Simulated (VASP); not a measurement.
Runs of VASP 6.6.1 on NaF. The structure is that of space group Fm-3m (No. 225), or close to it. The cells are those of the table. 

| task | cell | k mesh | smearing | gap on the mesh (eV) | pressure (GPa) |
| --- | --- | --- | --- | --- | --- |
| single point | a = 3.184 Å, angles 60.0°, 2 atoms | 8 × 8 × 8 | gaussian 0.02 eV | 6.44 | -0.1 |
| single point | a = 3.184 Å, angles 60.0°, 2 atoms | 10 × 10 × 10 | gaussian 0.02 eV | 6.44 | -0.1 |
| single point | a = 3.274 Å, angles 60.0°, 2 atoms | 6 × 6 × 6 | gaussian 0.1 eV | 5.97 | (a) |
| relaxation of cell and atoms | relaxed from a = 3.184 Å, angles 60.0°, 2 atoms | 10 × 10 × 10 | gaussian 0.02 eV | 6.45 | 0.0 |

Alike in all rows: level LDA; potentials or basis VASP PAW LDA potentials, release 64 (Na_pv, F); no spin polarisation; cutoff (eV) 600.

Question: Estimate the missing entries.

Answer: (a) -4.4.

Caveats: the cell stands under tension (at least some runs).

A k mesh can miss the band edges.

Wall-clock times with 2 atoms in the input: LDA single point (3 runs), 5.4 to 9.5 s each; LDA cell relaxation, 18 s. They ran on one MPI rank of Intel Xeon 8481C. Launch command: `mpirun -np 1 vasp_std > vasp.out`. Each time covers all that its run computed. The hosts were shared with other jobs, which can slow a run.
